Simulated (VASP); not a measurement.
Wanted: the native input for a VASP 6.6.1 run.

```
Task                   : single point
Functional             : PBE
Potentials or basis    : VASP PAW PBE potentials, release 64 (Ga_d, H)
Cutoff                 : 520 eV
k mesh                 : 4 × 4 × 4
Occupations            : gaussian, width 0.1 eV
Spin                   : no spin polarisation
Dipole correction      : no
Further INCAR settings : ALGO = Normal; EDIFF = 1e-06; NBANDS = 40
```

The structure of Ga2H3 lies in POSCAR:

```
Ga2H3
1.0
    0.0000000000      3.8116084428      3.8116084428
    3.8116084428      0.0000000000      3.8116084428
    3.8116084428      3.8116084428      0.0000000000
Ga H
4 6
Direct
    0.0000000000      0.0000000000      0.0000000000
    0.7500000000      0.7500000000      0.7500000000
    0.2500000000      0.2500000000      0.2500000000
    0.5000000000      0.5000000000      0.5000000000
    0.2507094546      0.7492905454      0.7492905454
    0.7492905454      0.2507094546      0.2507094546
    0.7492905454      0.2507094546      0.7492905454
    0.2507094546      0.7492905454      0.2507094546
    0.7492905454      0.7492905454      0.2507094546
    0.2507094546      0.2507094546      0.7492905454
```

The cell was generated, and may not be a known phase.

The input as run:

INCAR

```
  PREC = Accurate
  ENCUT = 520
  EDIFF = 1E-6
  ISMEAR = 0
  SIGMA = 0.1
  LREAL = False
  LASPH = True
  NELM = 100
  ALGO = Normal
  ISIF = 2
  LWAVE = False
  LCHARG = True
  GGA = PE
  LELF = True
  LVHAR = True
  NBANDS = 40
```

KPOINTS

```
Automatic mesh
0
Gamma
  4 4 4
```

Potentials or basis: VASP PAW PBE potentials, release 64 (Ga_d, H).

Launch:

```sh
$ cat potpaw_PBE.64/Ga_d/POTCAR potpaw_PBE.64/H/POTCAR > POTCAR
$ mpirun -np 1 vasp_std > vasp.out
```

It gave:

The pressure is -0.3 GPa. The largest force is 0.007 eV/Å and the band gap on the k mesh is zero (bands 29 and 30 overlap by 2.82 eV).

It took 24 s on 1 thread of Intel(R) Xeon(R) 6975P-C (Granite Rapids), with other jobs on the host, peak memory 0.24 GiB.
